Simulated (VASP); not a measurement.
# Al12O in VASP: a series of runs

Runs on Al12O. Level: LDA. Tasks: single point.

Everything below comes from runs of VASP 6.6.1. Logs are shortened: lines on timing, memory, paths and dates and some standing lists are left out, and cuts for length are marked.

**1. The cell of the first run**

The cell holds a slab with vacuum, 13 atoms: a = 5.634 Å, b = 5.634 Å, c = 19.604 Å, α = 90.00°, β = 90.00°, γ = 90.00°.

**2. Single point, LDA**

INCAR

```
PREC     = Accurate       # precision mode
ENCUT    = 520            # plane-wave cutoff, eV
EDIFF    = 1E-7           # SCF threshold, eV
ISMEAR   = 0              # smearing method
SIGMA    = 0.1            # smearing width, eV
LREAL    = False          # projectors in reciprocal space
LASPH    = True           # aspherical terms in the spheres
NELM     = 60             # most SCF steps
ALGO     = Normal         # electronic algorithm
ISIF     = 2              # what is computed and relaxed
LWAVE    = False          # write WAVECAR
LCHARG   = True           # write CHGCAR
LDIPOL   = True         
IDIPOL   = 3            
DIPOL    = 0.5 0.5 0.322
LELF     = True           # ELF
LVHAR    = True         
LVACPOTAV= True         
NBANDS   = 33             # bands
```

KPOINTS

```
regular mesh
0
Gamma
  5 5 1
```

POSCAR

```
Al12O
1.0
    5.6336864732      0.0000000000      0.0000000000
    0.0000000000      5.6336864732      0.0000000000
    0.0000000000      0.0000000000     19.6042971194
Al O
12 1
Direct
    0.2500000000      0.2500000000      0.2040368994
    0.2500000000      0.7500000000      0.2040368994
    0.7500000000      0.2500000000      0.2040368994
    0.7500000000      0.7500000000      0.2040368994
    0.0000000000      0.0000000000      0.3086956408
    0.0000000000      0.5000000000      0.3086956408
    0.5000000000      0.0000000000      0.3086956408
    0.5000000000      0.5000000000      0.3086956408
    0.2500000000      0.2500000000      0.4133939141
    0.2500000000      0.7500000000      0.4133939141
    0.7500000000      0.2500000000      0.4133939141
    0.7500000000      0.7500000000      0.4133939141
    0.2500000000      0.4166666667      0.4814886841
```

Potentials or basis: VASP PAW LDA potentials, release 64 (Al, O).

On the command line:

```console
cat potpaw_LDA.64/Al/POTCAR potpaw_LDA.64/O/POTCAR > POTCAR
mpirun -np 1 vasp_std > vasp.out
```

OUTCAR:

```text
PREC = Accurate
   ENCUT = 520
   EDIFF = 1E-7
   ISMEAR = 0
   LREAL = False
   LASPH = True
   NELM = 60
   ISIF = 2

 ion  position               nearest neighbor table
   1  0.250  0.250  0.204-   2 2.82   3 2.82   2 2.82   3 2.82   7 2.86   8 2.86   5 2.86   6 2.86

   2  0.250  0.750  0.204-   1 2.82   4 2.82   1 2.82   4 2.82   7 2.86   8 2.86   5 2.86   6 2.86

   3  0.750  0.250  0.204-   1 2.82   4 2.82   4 2.82   1 2.82   7 2.86   8 2.86   5 2.86   6 2.86

   4  0.750  0.750  0.204-   2 2.82   3 2.82   3 2.82   2 2.82   7 2.86   8 2.86   5 2.86   6 2.86

   5  0.000  0.000  0.309-   6 2.82   7 2.82   6 2.82   7 2.82   1 2.86   2 2.86   3 2.86   4 2.86
                            11 2.86  12 2.86   9 2.86  10 2.86
   6  0.000  0.500  0.309-   5 2.82   8 2.82   5 2.82   8 2.82   1 2.86   2 2.86   3 2.86   4 2.86
                            11 2.86  12 2.86   9 2.86  10 2.86
   7  0.500  0.000  0.309-   5 2.82   8 2.82   8 2.82   5 2.82   1 2.86   2 2.86   3 2.86   4 2.86
                            11 2.86  12 2.86   9 2.86  10 2.86
   8  0.500  0.500  0.309-   6 2.82   7 2.82   7 2.82   6 2.82   1 2.86   2 2.86   3 2.86   4 2.86
                            11 2.86  12 2.86   9 2.86  10 2.86
   9  0.250  0.250  0.413-  13 1.63  11 2.82  10 2.82  10 2.82  11 2.82   6 2.86   7 2.86   8 2.86
                             5 2.86
  10  0.250  0.750  0.413-  13 2.30  12 2.82   9 2.82   9 2.82  12 2.82   6 2.86   7 2.86   8 2.86
                             5 2.86
  11  0.750  0.250  0.413-   9 2.82  12 2.82  12 2.82   9 2.82   5 2.86   6 2.86   7 2.86   8 2.86

  12  0.750  0.750  0.413-  10 2.82  11 2.82  11 2.82  10 2.82   5 2.86   6 2.86   7 2.86   8 2.86

  13  0.250  0.417  0.481-   9 1.63  10 2.30

  LATTYP: Found a simple tetragonal cell.
 ALAT       =     5.6336864732
 C/A-ratio  =     3.4798346008

  Lattice vectors:

 A1 = (   5.6336864732,   0.0000000000,   0.0000000000)
 A2 = (   0.0000000000,   5.6336864732,   0.0000000000)
 A3 = (   0.0000000000,   0.0000000000,  19.6042971194)

Analysis of symmetry for initial positions (statically):
=====================================================================
 Subroutine PRICEL returns:
 Original cell was already a primitive cell.

 Routine SETGRP: Setting up the symmetry group for a
 simple tetragonal supercell.

 Subroutine GETGRP returns: Found  2 space group operations
 (whereof  1 operations were pure point group operations)
 out of a pool of 16 trial point group operations.

The static configuration has the point symmetry C_1 .
 The point group associated with its full space group is C_1h.

Analysis of symmetry for dynamics (positions and initial velocities):
=====================================================================
 Subroutine PRICEL returns:
 Original cell was already a primitive cell.

 Routine SETGRP: Setting up the symmetry group for a
 simple tetragonal supercell.

 Subroutine GETGRP returns: Found  2 space group operations
 (whereof  1 operations were pure point group operations)
 out of a pool of 16 trial point group operations.

The dynamic configuration has the point symmetry C_1 .
 The point group associated with its full space group is C_1h.

 Subroutine INISYM returns: Found  2 space group operations
 (whereof  1 operations are pure point group operations),
 and found     1 'primitive' translations

----------------------------------------------------------------------------------------

                                     Primitive cell

  volume of cell :     622.2095

  direct lattice vectors                    reciprocal lattice vectors
     5.633686473  0.000000000  0.000000000     0.177503666  0.000000000  0.000000000
     0.000000000  5.633686473  0.000000000     0.000000000  0.177503666  0.000000000
     0.000000000  0.000000000 19.604297119     0.000000000  0.000000000  0.051009225

  length of vectors
     5.633686473  5.633686473 19.604297119     0.177503666  0.177503666  0.051009225

  position of ions in fractional coordinates (direct lattice)
     0.250000000  0.250000000  0.204036899
     0.250000000  0.750000000  0.204036899
     0.750000000  0.250000000  0.204036899
     0.750000000  0.750000000  0.204036899
     0.000000000  0.000000000  0.308695641
     0.000000000  0.500000000  0.308695641
     0.500000000  0.000000000  0.308695641
     0.500000000  0.500000000  0.308695641
     0.250000000  0.250000000  0.413393914
     0.250000000  0.750000000  0.413393914
     0.750000000  0.250000000  0.413393914
     0.750000000  0.750000000  0.413393914
     0.250000000  0.416666667  0.481488684

  ion indices of the primitive-cell ions
   primitive index   ion index
                 1           1
                 2           2
                 3           3
                 4           4
                 5           5
                 6           6
                 7           7
                 8           8
                 9           9
                10          10
                11          11
                12          12
                13          13

----------------------------------------------------------------------------------------

 KPOINTS: regular mesh

Automatic generation of k-mesh.
 Grid dimensions read from file:
 generate k-points for:    5    5    1

 Generating k-lattice:

  Cartesian coordinates                     Fractional coordinates (reciprocal lattice)
     0.035500733  0.000000000  0.000000000     0.200000000  0.000000000  0.000000000
     0.000000000  0.035500733  0.000000000     0.000000000  0.200000000  0.000000000
     0.000000000  0.000000000  0.051009225     0.000000000  0.000000000  1.000000000

  Length of vectors
     0.035500733  0.035500733  0.051009225

  Shift w.r.t. Gamma in fractional coordinates (k-lattice)
     0.000000000  0.000000000  0.000000000

 Subroutine IBZKPT returns following result:
 ===========================================

 Found      9 irreducible k-points:

 Following reciprocal coordinates:
            Coordinates               Weight
  0.000000  0.000000  0.000000      1.000000
  0.200000  0.000000  0.000000      2.000000
  0.000000  0.200000  0.000000      2.000000
  0.400000  0.000000  0.000000      2.000000
  0.000000  0.400000  0.000000      2.000000
  0.200000  0.200000  0.000000      4.000000
  0.400000  0.200000  0.000000      4.000000
 -0.200000  0.400000  0.000000      4.000000
  0.400000  0.400000  0.000000      4.000000
   k-points           NKPTS =      9   k-points in BZ     NKDIM =      9   number of bands    NBANDS=     33
   number of dos      NEDOS =    301   number of ions     NIONS =     13
   total plane-waves  NPLWV = 264600
   dimension x,y,z NGX =    42 NGY =   42 NGZ =  150
   dimension x,y,z NGXF=    84 NGYF=   84 NGZF=  300
   ions per type =              12   1
   NGX,Y,Z   is equivalent  to a cutoff of  12.39, 12.39, 12.72 a.u.
   NGXF,Y,Z  is equivalent  to a cutoff of  24.79, 24.79, 25.44 a.u.
 SYSTEM =  unknown system
   PREC   = accura    normal or accurate (medium, high low for compatibility)
   ISTART =      0    job   : 0-new  1-cont  2-samecut
   ICHARG =      2    charge: 1-file 2-atom 10-const
   ISPIN  =      1    spin polarized calculation?
   LNONCOLLINEAR =      F non collinear calculations
   LSORBIT =      F    spin-orbit coupling
   LASPH  =      T    aspherical Exc in radial PAW
   ENCUT  =  520.0 eV  38.22 Ry    6.18 a.u.  10.47 10.47 36.45*2*pi/ulx,y,z
   NELM   =     60;   NELMIN=  2; NELMDL= -5     # of ELM steps
   EDIFF  = 0.1E-06   stopping-criterion for ELM
   LREAL  =      F    real-space projection
   EDIFFG = 0.1E-05   stopping-criterion for IOM
   NSW    =      0    number of steps for IOM
   IBRION =     -1    ionic relax: 0-MD 1-quasi-New 2-CG
   NFREE  =      0    steps in history (QN), initial steepest desc. (CG)
   ISIF   =      2    stress and relaxation
   ISYM   =      2    0-nonsym 1-usesym 2-fastsym
   POTIM  = 0.5000    time-step for ionic-motion
   TEBEG  =    0.0;   TEEND  =   0.0 temperature during run
   PSTRESS=    0.0 pullay stress
   NELECT =      42.0000    total number of electrons
   NUPDOWN=      -1.0000    fix difference up-down
   EMIN   =  10.00;   EMAX   =-10.00  energy-range for DOS
   EFERMI =   0.00;   METHOD = LEGACY
   ISMEAR =     0;   SIGMA  =   0.10  broadening in eV -4-tet -1-fermi 0-gaus
   EFERMI_NEDOS =   21; number of points for ismear=-14 and -15
   IALGO  =     38    algorithm
   IMIX   =      4    mixing-type and parameters
     AMIX     =   0.40;   BMIX     =  1.00
     AMIX_MAG =   1.60;   BMIX_MAG =  1.00
  volume/ion in A,a.u.               =      47.86       322.99
  Fermi-wavevector in a.u.,A,eV,Ry     =   0.666570  1.259635  6.045279  0.444315
  Thomas-Fermi vector in A             =   1.740912
   LORBIT       =      0    0 simple, 1 ext, 2 COOP (PROOUT), +10 PAW based schemes
   GGA     = CA    functional components
   LHFCALC =     F    Hartree Fock is set to
   AEXX    =    0.0000 exact exchange contribution
   IVDW    =     0    specifies the selected vdW correction
   LEPSILON=     F    determine dielectric tensor
   LRPA    =     F    only Hartree local field effects (RPA)
 non-spin polarized calculation
 Gauss-broadening in eV      SIGMA  =   0.10
  energy-cutoff  :      520.00
  volume of cell :      622.21
 maximum number of plane-waves:     16799
 NGX is ok and might be reduce to    42

 dipolmoment           0.000000      0.000000     -0.060881 electrons x Angstroem

 number of electron      41.9999993 magnetization

 dipolmoment           0.000000      0.000000      0.229125 electrons x Angstroem

 Free energy of the ion-electron system (eV)
  ---------------------------------------------------
  ext. energy  EPLUGINS =         0.00000000
  ---------------------------------------------------
  free energy    TOTEN  =       -53.97951693 eV

  energy without entropy =      -53.92852654  energy(sigma->0) =      -53.95402173

 E-fermi :  -0.9476     XC(G=0):  -4.3786

 val. band max:       -0.9603714225   @ k =   0.2000   0.0000   0.0000
 cond. band min:      -0.9410744258   @ k =  -0.2000   0.4000   0.0000
 fundamental gap:      0.0192969968
 Fermi energy:        -0.9476154229

 k-point     1 :       0.0000    0.0000    0.0000
  band No.  band energies     occupation
      1     -18.1185      2.00000
      2     -11.2485      2.00000
      3      -8.9874      2.00000
      4      -6.8441      2.00000
      5      -6.7812      2.00000
      6      -6.7040      2.00000
[... 25 lines left out ...]
     32       2.1633      0.00000
     33       2.2034      0.00000

 k-point     2 :       0.2000    0.0000    0.0000
  band No.  band energies     occupation
      1     -18.1175      2.00000
      2     -11.0659      2.00000
      3      -8.8187      2.00000
      4      -8.3423      2.00000
      5      -6.6652      2.00000
      6      -6.5083      2.00000
[... 244 lines left out ...]
 k-point     9 :       0.4000    0.4000    0.0000
  band No.  band energies     occupation
      1     -18.1130      2.00000
      2      -9.7955      2.00000
      3      -8.9234      2.00000
      4      -8.8603      2.00000
      5      -8.0011      2.00000
      6      -7.6081      2.00000
[... 25 lines left out ...]
     32       2.2925      0.00000
     33       2.4435      0.00000

------------------------ aborting loop because EDIFF is reached ----------------------------------------

  FORCE on cell =-STRESS in cart. coord.  units (eV):
  Direction    XX          YY          ZZ          XY          YZ          ZX
  --------------------------------------------------------------------------------------
  -------------------------------------------------------------------------------------
  Total       -5.9053353     -9.1134818     -0.6424559      0.0000000      3.2208099      0.0000000
  in kB      -15.2061237    -23.4670387     -1.6543115      0.0000000      8.2935229      0.0000000
  external PRESSURE =     -13.4424913 kB  Pullay stress =       0.0000000 kB

 VOLUME and BASIS-vectors are now :
 -----------------------------------------------------------------------------
  energy-cutoff  :      520.00
  volume of cell :      622.21
      direct lattice vectors                 reciprocal lattice vectors
     5.633686473  0.000000000  0.000000000     0.177503666  0.000000000  0.000000000
     0.000000000  5.633686473  0.000000000     0.000000000  0.177503666  0.000000000
     0.000000000  0.000000000 19.604297119     0.000000000  0.000000000  0.051009225

 POSITION                                       TOTAL-FORCE (eV/Angst)
 -----------------------------------------------------------------------------------
      1.40842      1.40842      4.00000         0.000000      0.027604      0.106218
      1.40842      4.22526      4.00000         0.000000      0.015885      0.073957
      4.22526      1.40842      4.00000         0.000000      0.042389      0.087754
      4.22526      4.22526      4.00000         0.000000     -0.060357      0.013108
      0.00000      0.00000      6.05176        -0.106949      0.053807     -0.016940
      0.00000      2.81684      6.05176         0.043210      0.007229     -0.043038
      2.81684      0.00000      6.05176         0.106949      0.053807     -0.016940
      2.81684      2.81684      6.05176        -0.043210      0.007229     -0.043038
      1.40842      1.40842      8.10430         0.000000     -1.505384     -1.466956
      1.40842      4.22526      8.10430         0.000000     -1.445723      1.207521
      4.22526      1.40842      8.10430         0.000000     -0.037926     -0.077001
      4.22526      4.22526      8.10430         0.000000      0.161970     -0.036866
      1.40842      2.34737      9.43925         0.000000      2.679471      0.212224
 -----------------------------------------------------------------------------------
    total drift:                                0.000000     -0.000303     -0.000093

  FREE ENERGIE OF THE ION-ELECTRON SYSTEM (eV)
  ---------------------------------------------------
  free  energy   TOTEN  =       -53.9795169251 eV

  energy  without entropy=      -53.9285265432  energy(sigma->0) =      -53.95402173

 vacuum level on the upper side and lower side of the slab         4.932         3.626
```

It took 5.9 min on 1 thread of Intel Xeon Platinum 8259CL at 2.50GHz (Skylake/Cascade Lake), shared host; peak memory 0.5 GiB.

What came out:

```
Free energy            : -53.9795 eV
Largest force          : 2.688 eV/Å
Band gap on the k mesh : zero (bands 21 and 22 overlap by 0.78 eV)
```

Forces on the atoms (eV/Å):
```
Al   0.000  0.028  0.106
Al   0.000  0.016  0.074
Al   0.000  0.042  0.088
Al   0.000 -0.060  0.013
Al  -0.107  0.054 -0.017
Al   0.043  0.007 -0.043
Al   0.107  0.054 -0.017
Al  -0.043  0.007 -0.043
Al   0.000 -1.505 -1.467
Al   0.000 -1.446  1.208
Al   0.000 -0.038 -0.077
Al   0.000  0.162 -0.037
O    0.000  2.679  0.212
```

(Part 1 of 2 ends here.)
